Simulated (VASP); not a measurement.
Ca8CO: single point with PBE

System: Ca8CO, a slab with vacuum.

```
Ca C O
1.0
     7.81324    0.00000    0.00000
     0.00000    7.81324    0.00000
     0.00000    0.00000   20.60939
Ca C O
8 1 1
Direct
  0.25000 0.25000 0.19409
  0.25000 0.75000 0.19409
  0.75000 0.25000 0.19409
  0.75000 0.75000 0.19409
  0.00000 0.00000 0.32070
  0.00000 0.50000 0.32070
  0.50000 0.00000 0.32070
  0.50000 0.50000 0.32070
  0.00000 0.00000 0.50362
  0.10140 0.10140 0.51819
```

```
Program             : VASP 6.6.1
Task                : single point
Functional          : PBE
Potentials or basis : VASP PAW PBE potentials, release 64 (Ca_sv, C, O)
Cutoff              : 520 eV
k mesh              : 4 × 4 × 1
Occupations         : gaussian, width 0.1 eV
Spin                : no spin polarisation
```

```yaml
Largest_force: 1.184 eV/Å
Band_gap_on_the_k_mesh: zero (bands 45 and 46 overlap by 0.09 eV)
```

Forces in eV/Å, atoms in the order of the input:
```
Ca  -0.003 -0.003 -0.017
Ca  -0.001  0.002 -0.014
Ca   0.002 -0.001 -0.014
Ca   0.002  0.002 -0.020
Ca  -0.016 -0.016  0.055
Ca   0.002  0.002  0.023
Ca   0.002  0.002  0.023
Ca  -0.003 -0.003  0.014
C    0.828  0.828  0.172
O   -0.815 -0.815 -0.223
```

Levels at points of the mesh, in eV from the Fermi level:
| k point | band 43 | band 44 | band 45 | band 46 | band 47 | band 48 |
| --- | --- | --- | --- | --- | --- | --- |
| (0.00, 0.00, 0.00) | -1.13 | -0.11 | -0.11 | 0.25 | 0.29 | 0.36 |
| (0.50, 0.00, 0.00) | -0.65 | -0.64 | -0.64 | 0.35 | 0.39 | 0.42 |
| (0.50, 0.50, 0.00) | -0.52 | -0.51 | -0.50 | 0.40 | 0.53 | 0.61 |

Run time: 15 min on 1 thread of Intel(R) Xeon(R) 6975P-C (Granite Rapids) (shared host), peak memory 1.2 GiB.
